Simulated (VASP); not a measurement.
# Ge (I4_1/amd) in VASP: settings compared

Ge is run at these levels: PBE0, HSE06, LDA; tasks: single point.

Everything below comes from runs of VASP 6.6.1. Logs are shortened: lines on timing, memory, paths and dates and some standing lists are left out, and cuts for length are marked.

### 1 The cell of the first run

The structure is tetragonal, space group I4_1/amd (No. 141). The conventional cell has a = 5.217 Å, b = 5.217 Å, c = 2.832 Å, α = 90.00°, β = 90.00°, γ = 90.00°. Ge (site symmetry -4m2) has 10 Ge at 2.70 to 3.36 Å within 3.6 Å.

### 2 Single point, PBE0

POSCAR

```
Ge
1.0
   -2.6083684688      2.6083684688      1.4158017605
    2.6083684688     -2.6083684688      1.4158017605
    2.6083684688      2.6083684688     -1.4158017605
Ge
2
Direct
    0.5000000000      0.5000000000      0.0000000000
    0.2500000000      0.7500000000      0.5000000000
```

INCAR.step1

```
PREC = Accurate
ENCUT = 520
EDIFF = 1E-5
ISMEAR = -1
SIGMA = 0.05
LREAL = False
LASPH = True
NELM = 60
ALGO = Normal
ISIF = 2
LWAVE = True
NBANDS = 21
GGA = PE
KPAR = 4
```

INCAR.step2

```
PREC = Accurate
ENCUT = 520
EDIFF = 1E-7
ISMEAR = -1
SIGMA = 0.05
LREAL = False
LASPH = True
NELM = 60
ALGO = Normal
ISIF = 2
LWAVE = False
LCHARG = True
GGA = PE
LHFCALC = True
AEXX = 0.25
PRECFOCK = Normal
LVHAR = True
NBANDS = 21
ISTART = 1
KPAR = 4
```

KPOINTS

```
regular mesh
0
Gamma
  6 6 6
```

Potentials or basis: VASP PAW PBE potentials, release 64 (Ge_d).

Started as:

```bash
$ cat potpaw_PBE.64/Ge_d/POTCAR > POTCAR
$ cp INCAR.step1 INCAR
$ mpirun -np 4 vasp_std > vasp.out
$ cp INCAR.step2 INCAR
$ mpirun -np 4 vasp_std > vasp.out
```

OUTCAR:

```text
PREC = Accurate
   ENCUT = 520
   EDIFF = 1E-7
   ISMEAR = -1
   LREAL = False
   LASPH = True
   NELM = 60
   ISIF = 2
   GGA = PE
   LHFCALC = True
   AEXX = 0.25
   PRECFOCK = Normal
   ISTART = 1

 ion  position               nearest neighbor table
   1  0.500  0.500  0.000-   2 2.70   2 2.70   2 2.70   2 2.70
   2  0.250  0.750  0.500-   1 2.70   1 2.70   1 2.70   1 2.70

  LATTYP: Found a body centered tetragonal cell.
 ALAT       =     5.2167369376
 C/A-ratio  =     0.5427920853

  Lattice vectors:

 A1 = (  -2.6083684688,   2.6083684688,   1.4158017605)
 A2 = (   2.6083684688,  -2.6083684688,   1.4158017605)
 A3 = (   2.6083684688,   2.6083684688,  -1.4158017605)

Analysis of symmetry for initial positions (statically):
=====================================================================
 Subroutine PRICEL returns:
 Original cell was already a primitive cell.

 Routine SETGRP: Setting up the symmetry group for a
 body centered tetragonal supercell.

 Subroutine GETGRP returns: Found 16 space group operations
 (whereof  8 operations were pure point group operations)
 out of a pool of 16 trial point group operations.

The static configuration has the point symmetry D_2d.
 The point group associated with its full space group is D_4h.

Analysis of symmetry for dynamics (positions and initial velocities):
=====================================================================
 Subroutine PRICEL returns:
 Original cell was already a primitive cell.

 Routine SETGRP: Setting up the symmetry group for a
 body centered tetragonal supercell.

 Subroutine GETGRP returns: Found 16 space group operations
 (whereof  8 operations were pure point group operations)
 out of a pool of 16 trial point group operations.

The dynamic configuration has the point symmetry D_2d.
 The point group associated with its full space group is D_4h.

 Subroutine INISYM returns: Found 16 space group operations
 (whereof  8 operations are pure point group operations),
 and found     1 'primitive' translations

----------------------------------------------------------------------------------------

                                     Primitive cell

  volume of cell :      38.5301

  direct lattice vectors                    reciprocal lattice vectors
    -2.608368469  2.608368469  1.415801760     0.000000000  0.191690709  0.353156786
     2.608368469 -2.608368469  1.415801760     0.191690709  0.000000000  0.353156786
     2.608368469  2.608368469 -1.415801760     0.191690709  0.191690709  0.000000000

  length of vectors
     3.951160179  3.951160179  3.951160179     0.401827131  0.401827131  0.271091600

  position of ions in fractional coordinates (direct lattice)
     0.500000000  0.500000000  0.000000000
     0.250000000  0.750000000  0.500000000

  ion indices of the primitive-cell ions
   primitive index   ion index
                 1           1
                 2           2

----------------------------------------------------------------------------------------

 KPOINTS: regular mesh

Automatic generation of k-mesh.
 Grid dimensions read from file:
 generate k-points for:    6    6    6

 Generating k-lattice:

  Cartesian coordinates                     Fractional coordinates (reciprocal lattice)
     0.000000000  0.031948451  0.058859464     0.166666667  0.000000000  0.000000000
     0.031948451  0.000000000  0.058859464     0.000000000  0.166666667  0.000000000
     0.031948451  0.031948451  0.000000000     0.000000000  0.000000000  0.166666667

  Length of vectors
     0.066971189  0.066971189  0.045181933

  Shift w.r.t. Gamma in fractional coordinates (k-lattice)
     0.000000000  0.000000000  0.000000000

 Subroutine IBZKPT returns following result:
 ===========================================

 Found     30 irreducible k-points:

 Following reciprocal coordinates:
            Coordinates               Weight
  0.000000  0.000000  0.000000      1.000000
  0.166667 -0.000000  0.000000      8.000000
  0.333333  0.000000 -0.000000      8.000000
  0.500000  0.000000 -0.000000      4.000000
  0.166667  0.166667  0.000000      8.000000
  0.333333  0.166667  0.000000     16.000000
[... 16 lines left out ...]
 -0.333333 -0.333333  0.166667      8.000000
 -0.166667 -0.333333  0.166667      8.000000
 [... further k-points ...]
   k-points           NKPTS =     30   k-points in BZ     NKDIM =    216   number of bands    NBANDS=     21
   number of dos      NEDOS =    301   number of ions     NIONS =      2
   total plane-waves  NPLWV =  27000
   dimension x,y,z NGX =    30 NGY =   30 NGZ =   30
   dimension x,y,z NGXF=    60 NGYF=   60 NGZF=   60
   ions per type =               2
   NGX,Y,Z   is equivalent  to a cutoff of  12.62, 12.62, 12.62 a.u.
   NGXF,Y,Z  is equivalent  to a cutoff of  25.25, 25.25, 25.25 a.u.
 SYSTEM =  unknown system
   PREC   = accura    normal or accurate (medium, high low for compatibility)
   ISTART =      1    job   : 0-new  1-cont  2-samecut
   ICHARG =      0    charge: 1-file 2-atom 10-const
   ISPIN  =      1    spin polarized calculation?
   LNONCOLLINEAR =      F non collinear calculations
   LSORBIT =      F    spin-orbit coupling
   LASPH  =      T    aspherical Exc in radial PAW
   ENCUT  =  520.0 eV  38.22 Ry    6.18 a.u.   7.35  7.35  7.35*2*pi/ulx,y,z
   NELM   =     60;   NELMIN=  2; NELMDL=  0     # of ELM steps
   EDIFF  = 0.1E-06   stopping-criterion for ELM
   LREAL  =      F    real-space projection
   EDIFFG = 0.1E-05   stopping-criterion for IOM
   NSW    =      0    number of steps for IOM
   IBRION =     -1    ionic relax: 0-MD 1-quasi-New 2-CG
   NFREE  =      0    steps in history (QN), initial steepest desc. (CG)
   ISIF   =      2    stress and relaxation
   ISYM   =      3    0-nonsym 1-usesym 2-fastsym
   POTIM  = 0.5000    time-step for ionic-motion
   TEBEG  =    0.0;   TEEND  =   0.0 temperature during run
   PSTRESS=    0.0 pullay stress
   NELECT =      28.0000    total number of electrons
   NUPDOWN=      -1.0000    fix difference up-down
   EMIN   =  10.00;   EMAX   =-10.00  energy-range for DOS
   EFERMI =   0.00;   METHOD = LEGACY
   ISMEAR =    -1;   SIGMA  =   0.05  broadening in eV -4-tet -1-fermi 0-gaus
   EFERMI_NEDOS =   21; number of points for ismear=-14 and -15
   IALGO  =     38    algorithm
   IMIX   =      1    mixing-type and parameters
     AMIX     =   0.40;   BMIX     =  1.00
     AMIX_MAG =   1.60;   BMIX_MAG =  1.00
  volume/ion in A,a.u.               =      19.27       130.01
  Fermi-wavevector in a.u.,A,eV,Ry     =   1.471840  2.781375 29.474496  2.166314
  Thomas-Fermi vector in A             =   2.586928
   LORBIT       =      0    0 simple, 1 ext, 2 COOP (PROOUT), +10 PAW based schemes
   GGA     = PE    functional components
   LHFCALC =     T    Hartree Fock is set to
   PRECFOCK=normal    Normal, Fast or Accurate (Low or Medium for compatibility)
   ENCUT4O =  -1.0   cutoff for four orbital integrals eV
   NKREDX  =     1    reduce k-point grid by
   NKREDY  =     1    reduce k-point grid by
   NKREDZ  =     1    reduce k-point grid by
   AEXX    =    0.2500 exact exchange contribution
   HFSCREEN=    0.0000 screening length (either q_TF or 0.3 A-1)
   HFSCREENC=   0.0000 screening length for correlation (either q_TF or 0.3 A-1)
   ENCUTFOCK=  -1.0 apply spherical cutoff to Coloumb kernel
   IVDW    =     0    specifies the selected vdW correction
   LEPSILON=     F    determine dielectric tensor
   LRPA    =     F    only Hartree local field effects (RPA)
 non-spin polarized calculation
  energy-cutoff  :      520.00
  volume of cell :       38.53
 maximum number of plane-waves:      1054
 NGX is ok and might be reduce to    30

 number of electron      28.0000012 magnetization

 Free energy of the ion-electron system (eV)
  ---------------------------------------------------
  ext. energy  EPLUGINS =         0.00000000
  ---------------------------------------------------
  free energy    TOTEN  =       -10.94978536 eV

  energy without entropy =      -10.94759095  energy(sigma->0) =      -10.94868815

 E-fermi :   6.5989     XC(G=0):  -8.7678

 val. band max:        6.2085378216   @ k =  -0.1667  -0.1667   0.1667
 cond. band min:       6.6549797294   @ k =  -0.1667   0.3333   0.1667
 fundamental gap:      0.4464419078
 Fermi energy:         6.5988587555

 k-point     1 :       0.0000    0.0000    0.0000
  band No.  band energies     occupation
      1     -22.2468      2.00000
      2     -22.2210      2.00000
      3     -22.1918      2.00000
      4     -22.1736      2.00000
      5     -22.0934      2.00000
      6     -22.0934      2.00000
[... 13 lines left out ...]
     20      18.8419      0.00000
     21      19.8227      0.00000

 k-point     2 :       0.1667   -0.0000    0.0000
  band No.  band energies     occupation
      1     -22.2379      2.00000
      2     -22.1916      2.00000
      3     -22.1623      2.00000
      4     -22.1582      2.00000
      5     -22.1137      2.00000
      6     -22.1053      2.00000
[... 13 lines left out ...]
     20      17.3630      0.00000
     21      18.0983      0.00000

 k-point     3 :       0.3333    0.0000   -0.0000
  band No.  band energies     occupation
      1     -22.2187      2.00000
      2     -22.1573      2.00000
      3     -22.1556      2.00000
      4     -22.1503      2.00000
      5     -22.1263      2.00000
      6     -22.1136      2.00000
[... 13 lines left out ...]
     20      15.3397      0.00000
     21      18.9782      0.00000
[... 457 lines left out ...]
 k-point    23 :      -0.3333   -0.3333    0.1667
  band No.  band energies     occupation
      1     -22.1987      2.00000
      2     -22.1670      2.00000
      3     -22.1311      2.00000
      4     -22.1300      2.00000
      5     -22.1229      2.00000
      6     -22.1146      2.00000
[... 13 lines left out ...]
     20      19.3083      0.00000
     21      20.7634      0.00000

 k-point    24 :      -0.1667   -0.3333    0.1667
  band No.  band energies     occupation
      1     -22.2120      2.00000
      2     -22.1646      2.00000
      3     -22.1569      2.00000
      4     -22.1337      2.00000
      5     -22.1267      2.00000
      6     -22.1230      2.00000
[... 13 lines left out ...]
     20      18.3772      0.00000
     21      20.6011      0.00000

 [... further k-points ...]

------------------------ aborting loop because EDIFF is reached ----------------------------------------

  FORCE on cell =-STRESS in cart. coord.  units (eV):
  Direction    XX          YY          ZZ          XY          YZ          ZX
  --------------------------------------------------------------------------------------
  -------------------------------------------------------------------------------------
  Total       -0.7455584     -0.7455584     -0.8332731      0.0000000      0.0000000     -0.0000000
  in kB      -31.0021562    -31.0021562    -34.6495518      0.0000000      0.0000000     -0.0000000
  external PRESSURE =     -32.2179547 kB  Pullay stress =       0.0000000 kB

 VOLUME and BASIS-vectors are now :
 -----------------------------------------------------------------------------
  energy-cutoff  :      520.00
  volume of cell :       38.53
      direct lattice vectors                 reciprocal lattice vectors
    -2.608368469  2.608368469  1.415801760     0.000000000  0.191690709  0.353156786
     2.608368469 -2.608368469  1.415801760     0.191690709  0.000000000  0.353156786
     2.608368469  2.608368469 -1.415801760     0.191690709  0.191690709  0.000000000

 POSITION                                       TOTAL-FORCE (eV/Angst)
 -----------------------------------------------------------------------------------
      0.00000      0.00000      1.41580         0.000000      0.000000      0.000000
      2.60837      0.00000      0.70790        -0.000000     -0.000000      0.000000
 -----------------------------------------------------------------------------------
    total drift:                               -0.000000     -0.000000     -0.000000

  FREE ENERGIE OF THE ION-ELECTRON SYSTEM (eV)
  ---------------------------------------------------
  free  energy   TOTEN  =       -10.9497853598 eV

  energy  without entropy=      -10.9475909476  energy(sigma->0) =      -10.94868815
```

Wall time 77 min (4 MPI ranks of Intel Xeon Platinum 8488C (Sapphire Rapids), shared host); peak memory 0.2 GiB.

What came out:

* Free energy: -10.9498 eV
* Pressure: -3.2 GPa
* Band gap on the k mesh: zero (bands 14 and 15 overlap by 5.78 eV)

Stress tensor (GPa, compression positive):
```
-3.10  0.00  0.00
 0.00 -3.10  0.00
 0.00  0.00 -3.46
```

Caveat: the k points lie up to 0.42 Å⁻¹ apart, too coarse for converged energies and pressures of a metal; the PAW data sets were made with another functional, which shifts forces and pressure a little.

### 3 Single point, HSE06

This run uses another cell than the first one, of 19.64 Å³/atom.

POSCAR

```
Ge
1.0
   -2.6249827287      2.6249827287      1.4248198492
    2.6249827287     -2.6249827287      1.4248198492
    2.6249827287      2.6249827287     -1.4248198492
Ge
2
Direct
    0.5000000000      0.5000000000      0.0000000000
    0.2500000000      0.7500000000      0.5000000000
```

INCAR.step1

```
SYSTEM = Ge
  PREC = Accurate
  ENCUT = 520
  EDIFF = 1E-5
  ISMEAR = -1
  SIGMA = 0.05
  LREAL = .FALSE.
  LASPH = .TRUE.
  NELM = 80
  ALGO = Normal
  ISIF = 2
  LWAVE = .TRUE.
  LCHARG = .FALSE.
  NBANDS = 21
  GGA = PE
  KPAR = 4
```

INCAR.step2

```
SYSTEM = Ge
  PREC = Accurate
  ENCUT = 520
  EDIFF = 1E-6
  ISMEAR = -1
  SIGMA = 0.05
  LREAL = .FALSE.
  LASPH = .TRUE.
  NELM = 80
  ALGO = Normal
  ISIF = 2
  LWAVE = .FALSE.
  LCHARG = .FALSE.
  GGA = PE
  LHFCALC = .TRUE.
  HFSCREEN = 0.2079
  PRECFOCK = Normal
  NBANDS = 21
  ISTART = 1
  KPAR = 4
```

KPOINTS

```
Automatic mesh
0
G
  6 6 6
  0 0 0
```

Potentials or basis: VASP PAW PBE potentials, release 64 (Ge_d).

Started as:

```bash
$ cat potpaw_PBE.64/Ge_d/POTCAR > POTCAR
$ cp INCAR.step1 INCAR
$ mpirun -np 4 vasp_std > vasp.out
$ cp INCAR.step2 INCAR
$ mpirun -np 4 vasp_std > vasp.out
```

Run time: 57 min. Hardware: 4 MPI ranks of Intel Xeon Platinum 8488C (Sapphire Rapids), shared host; peak memory 0.28 GiB.

The run converged. Its results:

```
Free energy            : -9.9860 eV
Pressure               : -4.0 GPa
Band gap on the k mesh : zero (bands 14 and 15 overlap by 5.01 eV)
```

Stress tensor (GPa, compression positive):
```
-3.85  0.00  0.00
 0.00 -3.85  0.00
 0.00  0.00 -4.18
```

Levels at points of the mesh, in eV from the Fermi level:
| k point | band 12 | band 13 | band 14 | band 15 | band 16 | band 17 |
| --- | --- | --- | --- | --- | --- | --- |
| (0.00, 0.00, 0.00) | -4.77 | -2.74 | -2.74 | 3.49 | 7.89 | 7.89 |
| (0.50, 0.00, 0.00) | -7.14 | -3.07 | -2.38 | -1.70 | 2.65 | 3.68 |
| (0.50, 0.50, 0.00) | -11.69 | 0.47 | 0.47 | 1.91 | 1.91 | 7.85 |
| (0.50, 0.50, 0.50) | -9.95 | -6.53 | -6.53 | 6.43 | 6.43 | 11.31 |

Caveat: the k points lie up to 0.42 Å⁻¹ apart, too coarse for converged energies and pressures of a metal; the PAW data sets were made with another functional, which shifts forces and pressure a little.

### 4 Single point, HSE06

POSCAR

```
Ge
1.0
   -2.6083684688      2.6083684688      1.4158017605
    2.6083684688     -2.6083684688      1.4158017605
    2.6083684688      2.6083684688     -1.4158017605
Ge
2
Direct
    0.5000000000      0.5000000000      0.0000000000
    0.2500000000      0.7500000000      0.5000000000
```

INCAR.step1

```
PREC = Accurate ; ENCUT = 520
EDIFF = 1E-5 ; ISMEAR = -1
SIGMA = 0.05 ; LREAL = F
LASPH = T ; NELM = 60
ALGO = Normal ; ISIF = 2
LWAVE = T ; LCHARG = F
NBANDS = 21 ; GGA = PE
KPAR = 2
```

INCAR.step2

```
PREC = Accurate ; ENCUT = 520
EDIFF = 1E-6 ; ISMEAR = -1
SIGMA = 0.05 ; LREAL = F
LASPH = T ; NELM = 60
ALGO = Normal ; ISIF = 2
LWAVE = F ; LCHARG = F
GGA = PE ; LHFCALC = T
HFSCREEN = 0.2079 ; PRECFOCK = Normal
NBANDS = 21 ; ISTART = 1
KPAR = 2
```

KPOINTS

```
regular mesh
0
Gamma
  6 6 6
```

Started as:

```bash
$ cat potpaw_PBE.64/Ge_d/POTCAR > POTCAR
$ cp INCAR.step1 INCAR
$ mpirun -np 2 vasp_std > vasp.out
$ cp INCAR.step2 INCAR
$ mpirun -np 2 vasp_std > vasp.out
```

It took 1.9 h on 2 MPI ranks of Intel Xeon Platinum 8488C (Sapphire Rapids), shared host; peak memory 0.29 GiB.

It converged, with:

| Item | Value |
| --- | --- |
| Free energy | -10.0018 eV |
| Pressure | -2.7 GPa |
| Band gap on the k mesh | zero (bands 14 and 15 overlap by 5.15 eV) |

Stress tensor (GPa, compression positive):
```
-2.53  0.00  0.00
 0.00 -2.53  0.00
 0.00  0.00 -3.18
```

Levels at points of the mesh, in eV from the Fermi level:
```
           k point  band 10  band 11  band 12  band 13  band 14  band 15  band 16  band 17  band 18  band 19
(0.00, 0.00, 0.00)   -28.07   -14.77    -4.70    -2.81    -2.81     3.45     8.02     8.02     8.54     8.82
(0.50, 0.00, 0.00)   -28.12    -9.09    -7.22    -3.05    -2.43    -1.74     2.63     3.74     5.72     9.19
(0.50, 0.50, 0.00)   -28.15   -11.82   -11.82     0.46     0.46     1.96     1.96     7.98     7.98    11.77
(0.50, 0.50, 0.50)   -28.19   -10.01   -10.01    -6.67    -6.67     6.52     6.52    11.54    11.54    15.89
```

Caveat: the k points lie up to 0.42 Å⁻¹ apart, too coarse for converged energies and pressures of a metal; the PAW data sets were made with another functional, which shifts forces and pressure a little.

(Continued in part 2 of 2.)

The gap in the log of VASP goes by the Fermi energy; the results here count the filled bands.